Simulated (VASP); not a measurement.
# AlCo (Pm-3m) in VASP: further runs

Runs on AlCo. Level: PBEsol. Tasks: elastic constants.

Program: VASP 6.6.1. These are calculated values, not measurements. Logs are shortened: lines on timing, memory, paths and dates and some standing lists are left out, and cuts for length are marked.

**1. The cell of the first run**

The structure is cubic, space group Pm-3m (No. 221). The conventional cell has a = 2.805 Å, b = 2.805 Å, c = 2.805 Å, α = 90.00°, β = 90.00°, γ = 90.00°. Al (site symmetry m-3m) has 8 Co at 2.43 Å and 6 Al at 2.80 Å within 3.2 Å. Co (site symmetry m-3m) has 8 Al at 2.43 Å and 6 Co at 2.80 Å within 3.2 Å.

**2. Elastic constants, PBEsol**

INCAR reads:

```
ALGO = Normal
EDIFF = 1E-8
ENCUT = 600
GGA = PS
IBRION = 6
ISIF = 3
ISMEAR = -1
LASPH = True
LCHARG = False
LREAL = False
LWAVE = False
NBANDS = 13
NELM = 80
NFREE = 2
NSW = 1
POTIM = 0.015
PREC = Accurate
SIGMA = 0.1
```

KPOINTS reads:

```
k-points
0
Gamma
  16 16 16
```

POSCAR reads:

```
AlCo
1.0
    2.8049319065      0.0000000000      0.0000000000
    0.0000000000      2.8049319065      0.0000000000
    0.0000000000      0.0000000000      2.8049319065
Al Co
1 1
Direct
    0.0000000000      0.0000000000      0.0000000000
    0.5000000000      0.5000000000      0.5000000000
```

Potentials or basis: VASP PAW PBE potentials, release 64 (Al, Co).

Launch:

```console
$ cat potpaw_PBE.64/Al/POTCAR potpaw_PBE.64/Co/POTCAR > POTCAR
$ mpirun -np 1 vasp_std > vasp.out
```

OUTCAR:

```text
EDIFF = 1E-8
   ENCUT = 600
   GGA = PS
   IBRION = 6
   ISIF = 3
   ISMEAR = -1
   LASPH = True
   LREAL = False
   NELM = 80
   NFREE = 2
   NSW = 1
   POTIM = 0.015
   PREC = Accurate

 ion  position               nearest neighbor table
   1  0.000  0.000  0.000-   2 2.43   2 2.43   2 2.43   2 2.43   2 2.43   2 2.43   2 2.43   2 2.43

   2  0.500  0.500  0.500-   1 2.43   1 2.43   1 2.43   1 2.43   1 2.43   1 2.43   1 2.43   1 2.43

  LATTYP: Found a simple cubic cell.
 ALAT       =     2.8049319065

  Lattice vectors:

 A1 = (   2.8049319065,   0.0000000000,   0.0000000000)
 A2 = (   0.0000000000,   2.8049319065,   0.0000000000)
 A3 = (   0.0000000000,   0.0000000000,   2.8049319065)

Analysis of symmetry for initial positions (statically):
=====================================================================
 Subroutine PRICEL returns:
 Original cell was already a primitive cell.

 Routine SETGRP: Setting up the symmetry group for a
 simple cubic supercell.

 Subroutine GETGRP returns: Found 48 space group operations
 (whereof 48 operations were pure point group operations)
 out of a pool of 48 trial point group operations.

The static configuration has the point symmetry O_h .

Analysis of symmetry for dynamics (positions and initial velocities):
=====================================================================
 Subroutine PRICEL returns:
 Original cell was already a primitive cell.

 Routine SETGRP: Setting up the symmetry group for a
 simple cubic supercell.

 Subroutine GETGRP returns: Found 48 space group operations
 (whereof 48 operations were pure point group operations)
 out of a pool of 48 trial point group operations.

The dynamic configuration has the point symmetry O_h .

 Subroutine INISYM returns: Found 48 space group operations
 (whereof 48 operations are pure point group operations),
 and found     1 'primitive' translations

----------------------------------------------------------------------------------------

                                     Primitive cell

  volume of cell :      22.0682

  direct lattice vectors                    reciprocal lattice vectors
     2.804931906  0.000000000  0.000000000     0.356514894  0.000000000  0.000000000
     0.000000000  2.804931906  0.000000000     0.000000000  0.356514894  0.000000000
     0.000000000  0.000000000  2.804931906     0.000000000  0.000000000  0.356514894

  length of vectors
     2.804931906  2.804931906  2.804931906     0.356514894  0.356514894  0.356514894

  position of ions in fractional coordinates (direct lattice)
     0.000000000  0.000000000  0.000000000
     0.500000000  0.500000000  0.500000000

  ion indices of the primitive-cell ions
   primitive index   ion index
                 1           1
                 2           2

----------------------------------------------------------------------------------------

 KPOINTS: k-points

Automatic generation of k-mesh.
 Grid dimensions read from file:
 generate k-points for:   16   16   16

 Generating k-lattice:

  Cartesian coordinates                     Fractional coordinates (reciprocal lattice)
     0.022282181  0.000000000  0.000000000     0.062500000  0.000000000  0.000000000
     0.000000000  0.022282181  0.000000000     0.000000000  0.062500000  0.000000000
[... 114 lines left out ...]
  -------------------------------------------------------------------------------------
  Total        0.5529355      0.5529355      0.5529355      0.0000000      0.0000000     -0.0000000
  in kB       40.1437665     40.1437665     40.1437665      0.0000000      0.0000000     -0.0000000
  external PRESSURE =      40.1437665 kB  Pullay stress =       0.0000000 kB
[... 89 lines left out ...]
  FREE ENERGIE OF THE ION-ELECTRON SYSTEM (eV)
  ---------------------------------------------------
  free  energy   TOTEN  =       -13.0758138345 eV

  energy  without entropy=      -13.0491586761  energy(sigma->0) =      -13.06248626

[... ionic steps 4 to 14 ...]

--------------------------------------- Ionic step       15  -------------------------------------------

 number of electron      11.9999998 magnetization

------------------------ aborting loop because EDIFF is reached ----------------------------------------
[... 67 lines left out ...]
--------------------------------------- Ionic step       17  -------------------------------------------

 number of electron      11.9999999 magnetization

 Free energy of the ion-electron system (eV)
  ---------------------------------------------------
  ext. energy  EPLUGINS =         0.00000000
  ---------------------------------------------------
  free energy    TOTEN  =       -13.08850878 eV

  energy without entropy =      -13.06128070  energy(sigma->0) =      -13.07489474

 E-fermi :  11.0525     XC(G=0): -12.6205

 val. band max:       11.0470966680   @ k =   0.4375   0.3750   0.3750
 cond. band min:      11.0574946655   @ k =   0.0625   0.5000   0.3750
 fundamental gap:      0.0103979975
 Fermi energy:        11.0525277719

 k-point     1 :       0.0000    0.0000    0.0000
  band No.  band energies     occupation
      1      -0.2966      2.00000
      2       7.8943      2.00000
      3       7.8946      2.00000
      4      10.2244      1.99949
      5      10.2247      1.99949
      6      10.2247      1.99949
      7      17.3069      0.00000
      8      17.3070      0.00000
      9      17.3070      0.00000
     10      20.0520      0.00000
     11      20.0524      0.00000
     12      27.1817      0.00000
     13      33.2849      0.00000
[... 354 lines left out ...]
  band No.  band energies     occupation
      1       4.3322      2.00000
      2       4.5231      2.00000
      3       8.6004      2.00000
      4       9.1769      2.00000
      5       9.3204      2.00000
      6      10.2077      1.99957
      7      11.2778      0.19030
      8      18.6541      0.00000
      9      19.9190      0.00000
     10      22.4531      0.00000
     11      23.2866      0.00000
     12      23.3857      0.00000
     13      27.9647      0.00000

 [... further k-points ...]

------------------------ aborting loop because EDIFF is reached ----------------------------------------

  FORCE on cell =-STRESS in cart. coord.  units (eV):
  Direction    XX          YY          ZZ          XY          YZ          ZX
  --------------------------------------------------------------------------------------
  -------------------------------------------------------------------------------------
  Total        0.5539247      0.5562012      0.5562012      0.0000000      0.0000000      0.0000000
  in kB       40.2155804     40.3808604     40.3808604      0.0000000      0.0000000      0.0000000
  external PRESSURE =      40.3257671 kB  Pullay stress =       0.0000000 kB
[... 17 lines left out ...]
  FREE ENERGIE OF THE ION-ELECTRON SYSTEM (eV)
  ---------------------------------------------------
  free  energy   TOTEN  =       -13.0885087797 eV

  energy  without entropy=      -13.0612806960  energy(sigma->0) =      -13.07489474

 INTERNAL STRAIN TENSORS FROM STRAINED CELLS
 ============================================

 INTERNAL STRAIN TENSOR FOR ION    1 for displacements in x,y,z  (eV/Angst):
          X           Y           Z          XY          YZ          ZX
  --------------------------------------------------------------------------------
  x     0.00000     0.00000     0.00000     0.00000     0.00000    -0.00000
  y     0.00000     0.00000     0.00000     0.00000     0.00000     0.00000
  z     0.00000     0.00000     0.00000     0.00000     0.00000     0.00000

 INTERNAL STRAIN TENSORS FROM DISPLACED ATOMS
 ============================================

 INTERNAL STRAIN TENSOR FOR ION    1 for displacements in x,y,z  (eV/Angst):
          X           Y           Z          XY          YZ          ZX
  --------------------------------------------------------------------------------
  x     0.00000     0.00000     0.00000     0.00000     0.00000     0.00000
  y     0.00000     0.00000     0.00000     0.00000     0.00000     0.00000
  z     0.00000     0.00000     0.00000     0.00000     0.00000     0.00000

 INTERNAL STRAIN TENSOR FOR ION    2 for displacements in x,y,z  (eV/Angst):
          X           Y           Z          XY          YZ          ZX
  --------------------------------------------------------------------------------
  x     0.00000     0.00000     0.00000     0.00000     0.00000     0.00000
  y     0.00000     0.00000     0.00000     0.00000     0.00000     0.00000
  z     0.00000     0.00000     0.00000     0.00000     0.00000     0.00000

 Eigenvectors and eigenvalues of the dynamical matrix
 ----------------------------------------------------

   1 f  =   10.572360 THz    66.428097 2PiTHz  352.655972 cm-1    43.723748 meV
             X         Y         Z           dx          dy          dz
      0.000000  0.000000  0.000000     0.000000    0.828202   -0.000000
      1.402466  1.402466  1.402466     0.000000   -0.560430    0.000000
[... 21 lines left out ...]
   6 f/i=    0.000395 THz     0.002480 2PiTHz    0.013169 cm-1     0.001633 meV
             X         Y         Z           dx          dy          dz
      0.000000  0.000000  0.000000     0.109146    0.336718   -0.434499
      1.402466  1.402466  1.402466     0.161297    0.497601   -0.642103

--------------------------------------------------------------------------------------------------------

 ELASTIC MODULI CONTR FROM IONIC RELAXATION (kBar)
 Direction    XX          YY          ZZ          XY          YZ          ZX
 --------------------------------------------------------------------------------
 XX           0.0000      0.0000      0.0000      0.0000      0.0000      0.0000
 YY           0.0000      0.0000      0.0000      0.0000      0.0000      0.0000
 ZZ           0.0000      0.0000      0.0000      0.0000      0.0000      0.0000
 XY           0.0000      0.0000      0.0000      0.0000      0.0000      0.0000
 YZ           0.0000      0.0000      0.0000      0.0000      0.0000      0.0000
 ZX           0.0000      0.0000      0.0000      0.0000      0.0000      0.0000
 --------------------------------------------------------------------------------

 TOTAL ELASTIC MODULI (kBar)
 Direction    XX          YY          ZZ          XY          YZ          ZX
 --------------------------------------------------------------------------------
 XX        3249.2050   1464.5801   1464.5801      0.0000      0.0000      0.0000
 YY        1464.5801   3249.2050   1464.5801      0.0000      0.0000      0.0000
 ZZ        1464.5801   1464.5801   3249.2050      0.0000      0.0000     -0.0000
 XY           0.0000      0.0000      0.0000   1611.0947      0.0000      0.0000
 YZ           0.0000      0.0000      0.0000      0.0000   1611.0947      0.0000
 ZX           0.0000      0.0000     -0.0000      0.0000      0.0000   1611.0947
 --------------------------------------------------------------------------------
```

It took 59 min on 1 thread of AMD EPYC 7R43 (Zen 3), shared host; peak memory 0.71 GiB.

What came out:

| Item | Value |
| --- | --- |
| Elastic constants C11, C12, C44 | 329, 150, 161 GPa |
| Voigt bulk modulus | 210 GPa |
| Highest phonon frequency at Γ | 353 cm⁻¹ |

Phonon frequencies in cm⁻¹ (negative: imaginary):
```csv
q point,frequencies
"(0.000, 0.000, 0.000)",0 0 0 353 353 353
```

Elastic tensor in Voigt notation (GPa, in the Cartesian axes of the cell as first typed):
```
329 150 150   0   0   0
150 329 150   0   0   0
150 150 329   0   0   0
  0   0   0 161   0   0
  0   0   0   0 161   0
  0   0   0   0   0 161
```

Clamped-ion elastic tensor (GPa):
```
329 150 150   0   0   0
150 329 150   0   0   0
150 150 329   0   0   0
  0   0   0 161   0   0
  0   0   0   0 161   0
  0   0   0   0   0 161
```

On the elastic constants: the cell is under a pressure of 4.0 GPa, the mean of the first three numbers on the first "in kB" line of OUTCAR. By convention, VASP's IBRION = 6 tables give the curvature of the energy in logarithmic strain, while the moduli and stability follow from the slopes of stress against strain. In a stressed cell the two differ by the pressure in the nine constants of the upper-left block (C11, C12, …, C33). So 4.0 GPa was added to those nine, and the others, such as C44, are unchanged. That makes C11 329 GPa in place of 325, and the Voigt bulk modulus 210 GPa in place of 206. The table in the OUTCAR excerpt is as VASP printed it.

Caveat: the cell is under stress, which shifts elastic constants; the PAW data sets were made with another functional, which shifts forces and pressure a little; the run has no spin polarisation. Spin polarisation is off, so any magnetic state and its effect on volume and gap are missing.

**3. Elastic constants, PBEsol**

This run uses another cell than the first one, of 11.14 Å³/atom.

INCAR reads:

```
PREC = Accurate
ENCUT = 600
EDIFF = 1E-8
ISMEAR = -1
SIGMA = 0.1
LREAL = False
LASPH = True
NELM = 100
ALGO = Normal
ISIF = 3
LWAVE = False
LCHARG = True
GGA = PS
IBRION = 6
NFREE = 2
POTIM = 0.015
NSW = 1
```

KPOINTS reads:

```
regular mesh
0
Gamma
  16 16 16
```

POSCAR reads:

```
AlCo
1.0
    2.8139339335      0.0000000000      0.0000000000
    0.0000000000      2.8139339335      0.0000000000
    0.0000000000      0.0000000000      2.8139339335
Al Co
1 1
Direct
    0.0000000000      0.0000000000      0.0000000000
    0.5000000000      0.5000000000      0.5000000000
```

Potentials or basis: VASP PAW PBE potentials, release 64 (Al, Co).

Launch:

```console
$ cat potpaw_PBE.64/Al/POTCAR potpaw_PBE.64/Co/POTCAR > POTCAR
$ mpirun -np 1 vasp_std > vasp.out
```

OUTCAR:

```text
PREC = Accurate
   ENCUT = 600
   EDIFF = 1E-8
   ISMEAR = -1
   LREAL = False
   LASPH = True
   NELM = 100
   ISIF = 3
   GGA = PS
   IBRION = 6
   NFREE = 2
   POTIM = 0.015
   NSW = 1

 ion  position               nearest neighbor table
   1  0.000  0.000  0.000-   2 2.44   2 2.44   2 2.44   2 2.44   2 2.44   2 2.44   2 2.44   2 2.44

[... 763 lines left out ...]
      0.000000  0.000000  0.000000     0.000000   -0.828220   -0.000000
      1.406967  1.406967  1.406967    -0.000000    0.560403    0.000000
[... 21 lines left out ...]
   6 f/i=    0.000058 THz     0.000364 2PiTHz    0.001930 cm-1     0.000239 meV
             X         Y         Z           dx          dy          dz
      0.000000  0.000000  0.000000    -0.557990   -0.012430    0.050447
      1.406967  1.406967  1.406967    -0.824653   -0.018370    0.074556

--------------------------------------------------------------------------------------------------------

 ELASTIC MODULI CONTR FROM IONIC RELAXATION (kBar)
 Direction    XX          YY          ZZ          XY          YZ          ZX
 --------------------------------------------------------------------------------
 XX           0.0000      0.0000      0.0000      0.0000      0.0000      0.0000
 YY           0.0000      0.0000      0.0000      0.0000      0.0000      0.0000
 ZZ           0.0000      0.0000      0.0000      0.0000      0.0000      0.0000
 XY           0.0000      0.0000      0.0000      0.0000      0.0000      0.0000
 YZ           0.0000      0.0000      0.0000      0.0000      0.0000      0.0000
 ZX           0.0000      0.0000      0.0000      0.0000      0.0000      0.0000
 --------------------------------------------------------------------------------

 TOTAL ELASTIC MODULI (kBar)
 Direction    XX          YY          ZZ          XY          YZ          ZX
 --------------------------------------------------------------------------------
 XX        3146.3409   1420.4149   1420.4149      0.0000      0.0000      0.0000
 YY        1420.4149   3146.3409   1420.4149      0.0000      0.0000      0.0000
 ZZ        1420.4149   1420.4149   3146.3409      0.0000      0.0000      0.0000
 XY           0.0000      0.0000      0.0000   1564.7455      0.0000      0.0000
 YZ           0.0000      0.0000      0.0000      0.0000   1564.7455      0.0000
 ZX           0.0000      0.0000      0.0000      0.0000      0.0000   1564.7455
 --------------------------------------------------------------------------------
```

OSZICAR:

```text
N       E                     dE             d eps       ncg     rms          rms(c)
DAV:   1     0.377438789361E+02    0.37744E+02   -0.59653E+03  3316   0.142E+03
DAV:   2    -0.135429139841E+02   -0.51287E+02   -0.48635E+02  3320   0.202E+02
[... 195 lines left out ...]
DAV:   1    -0.130915623696E+02    0.10531E-02   -0.23968E+00  8426   0.127E+01    0.241E-01
DAV:   2    -0.130932373753E+02   -0.16750E-02   -0.23073E-02  9984   0.215E+00    0.197E-01
DAV:   3    -0.130929146964E+02    0.32268E-03   -0.31347E-03  9406   0.809E-01    0.137E-01
DAV:   4    -0.130926379495E+02    0.27675E-03   -0.51241E-04  9062   0.210E-01    0.412E-02
DAV:   5    -0.130926156180E+02    0.22331E-04   -0.13584E-04  9504   0.176E-01    0.708E-03
DAV:   6    -0.130926154612E+02    0.15680E-06   -0.31889E-06  9656   0.200E-02    0.164E-03
DAV:   7    -0.130926154663E+02   -0.50916E-08   -0.94696E-08 10416   0.408E-03
  17 F= -.13092615E+02 E0= -.13078753E+02  d E =-.277257E-01
```

Wall time 31 min (1 thread of AMD EPYC 7R43 (Zen 3), shared host); peak memory 0.63 GiB.

Results:

```yaml
Elastic_constants_C11_C12_C44: 317, 144, 156 GPa
Voigt_bulk_modulus: 202 GPa
Highest_phonon_frequency_at_Γ: 347 cm⁻¹
```

Phonon frequencies in cm⁻¹ (negative: imaginary):
| q point | frequencies |
| --- | --- |
| (0.000, 0.000, 0.000) | 0 0 0 347 347 347 |

Elastic tensor in Voigt notation (GPa, in the Cartesian axes of the cell as first typed):
```
317 144 144   0   0   0
144 317 144   0   0   0
144 144 317   0   0   0
  0   0   0 156   0   0
  0   0   0   0 156   0
  0   0   0   0   0 156
```

Clamped-ion elastic tensor (GPa):
```
317 144 144   0   0   0
144 317 144   0   0   0
144 144 317   0   0   0
  0   0   0 156   0   0
  0   0   0   0 156   0
  0   0   0   0   0 156
```

On the elastic constants: here the cell is under a pressure of 2.0 GPa, so 2.0 GPa was added to the nine constants of the upper-left block (C11, C12, …, C33). That makes C11 317 GPa in place of 315, and the Voigt bulk modulus 202 GPa in place of 200. The table in the OUTCAR excerpt is as VASP printed it.

Caveat: the cell is under stress, which shifts elastic constants; the PAW data sets were made with another functional, which shifts forces and pressure a little; the run has no spin polarisation. Spin polarisation is off, so any magnetic state and its effect on volume and gap are missing.
